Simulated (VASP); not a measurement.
**La3Y2F: relaxation of cell and atoms with PBE**

Crystal: La3Y2F.

```
La Y F
1.0
     3.73798    0.00000    0.00000
     0.00000    3.73798    0.00000
     0.00000    0.00000   12.49536
La Y F
3 2 1
Cartesian
  0.0000 0.0000 0.0000
  0.0000 0.0000 8.9286
  0.0000 0.0000 3.5668
  1.8690 1.8690 10.5881
  1.8690 1.8690 1.9073
  1.8690 1.8690 6.2477
```

The cell was generated, and may not be a known phase.

```yaml
Program: VASP 6.6.1
Task: relaxation of cell and atoms
Functional: PBE
Potentials_or_basis: VASP PAW PBE potentials, release 64 (La, Y_sv, F)
Cutoff: 600 eV
k_mesh: 6 × 6 × 2
Occupations: gaussian, width 0.1 eV
Spin: no spin polarisation
Dipole_correction: no
Further_INCAR_settings: ALGO = Normal; EDIFF = 1e-06; IBRION = 2; EDIFFG = -0.04; NSW = 90; ISIF = 3
```

- Relaxed volume: 30.12 Å³/atom
- Relaxed cell: a = 3.533 Å, b = 3.533 Å, c = 14.479 Å, α = 90.00°, β = 90.00°, γ = 90.00°
- Space group after relaxing (to 0.1 Å): P4/mmm (No. 123)
- Energy gained by relaxing: 586.7 meV/atom
- Ionic steps: 31
- Pressure after relaxing: 0.0 GPa
- Largest force after relaxing: 0.020 eV/Å
- Band gap on the k mesh: zero (bands 31 and 32 overlap by 0.81 eV)

Forces in eV/Å, atoms in the order of the input:
```
La   0.000  0.000  0.000
La   0.000  0.000  0.016
La   0.000  0.000 -0.016
Y    0.000  0.000 -0.020
Y    0.000  0.000  0.020
F    0.000  0.000  0.000
```

The path:
| step | energy change (eV) | largest force (eV/Å) | pressure (GPa) | volume (Å³) |
| --- | --- | --- | --- | --- |
| 1 | 0.0000 | 2.7849 | 8.11 | 174.59 |
| 2 | -1.5428 | 1.3015 | -0.05 | 214.46 |
| 3 | -1.5814 | 1.0773 | -1.11 | 222.64 |
| 4 | -1.7584 | 0.9709 | -0.87 | 217.48 |
| 5 | -2.0647 | 0.5381 | 0.08 | 202.46 |
| 6 | -2.0791 | 0.8238 | 0.47 | 197.95 |
| 7 | -2.2301 | 0.9146 | -0.12 | 198.40 |
| 8 | -2.6110 | 0.8989 | -2.02 | 199.74 |
| 9 | -2.2822 | 2.1112 | -2.40 | 202.26 |
| 10 | -2.7046 | 0.8161 | -2.72 | 200.29 |
| 11 | -2.7193 | 0.7766 | -2.93 | 200.63 |
| 12 | -2.7701 | 0.7514 | -2.80 | 198.96 |
| 13 | -2.8924 | 0.6643 | -2.31 | 193.97 |
| 14 | -2.9174 | 1.3873 | -0.40 | 184.12 |
| 15 | -2.9520 | 0.8402 | -1.61 | 189.40 |
| 16 | -2.9561 | 0.9417 | -1.36 | 188.05 |
| 17 | -3.0211 | 0.8513 | -1.16 | 186.68 |
| 18 | -3.1845 | 0.6272 | -0.46 | 182.59 |
| 19 | -3.3544 | 0.3440 | 1.45 | 174.40 |
| 20 | -3.3571 | 0.2982 | 1.86 | 172.85 |
| 21 | -3.4344 | 0.2349 | 1.01 | 177.00 |
| 22 | -3.4665 | 0.2307 | -0.45 | 185.13 |
| 23 | -3.4729 | 0.1985 | -0.05 | 182.78 |
| 24 | -3.4792 | 0.1874 | -0.03 | 182.55 |
| 25 | -3.4946 | 0.1466 | 0.04 | 181.84 |
| 26 | -3.5101 | 0.0943 | 0.16 | 180.40 |
| 27 | -3.5110 | 0.0850 | 0.19 | 180.00 |
| 28 | -3.5181 | 0.0568 | -0.15 | 181.54 |
| 29 | -3.5185 | 0.0498 | -0.23 | 181.87 |
| 30 | -3.5196 | 0.0146 | 0.17 | 180.06 |
| 31 | -3.5201 | 0.0202 | 0.03 | 180.71 |

Final structure:
```
CELL_PARAMETERS angstrom
3.53279 0.00000 0.00000
0.00000 3.53279 0.00000
0.00000 0.00000 14.47921
ATOMIC_POSITIONS crystal
La 0.00000 0.00000 0.00000
La 0.00000 0.00000 0.62392
La 0.00000 0.00000 0.37608
Y 0.50000 0.50000 0.81325
Y 0.50000 0.50000 0.18675
F 0.50000 0.50000 0.50000
```

Levels at points of the mesh, in eV from the Fermi level:
```csv
k point,band 29,band 30,band 31,band 32,band 33,band 34
"(0.00, 0.00, 0.00)",-1.08,-0.85,-0.74,-0.65,0.06,0.37
"(0.50, 0.00, 0.00)",-0.47,0.01,0.11,0.24,0.72,0.75
"(0.50, 0.50, 0.00)",-0.91,-0.77,-0.74,-0.16,-0.16,0.47
"(0.00, 0.00, 0.50)",-0.99,-0.97,-0.92,-0.45,0.21,0.29
"(0.50, 0.00, 0.50)",-0.51,-0.45,0.03,0.43,0.68,0.85
"(0.50, 0.50, 0.50)",-0.91,-0.91,-0.56,-0.10,-0.10,0.36
```

Wall time 60 min on 1 thread of Intel(R) Xeon(R) 6975P-C (Granite Rapids), on a shared host, peak memory 0.43 GiB.

Caveat: a cell axis changed by over 15 % at a fixed basis, so the end point is rough; spin-orbit coupling is left out, which moves the levels of the heavy elements.
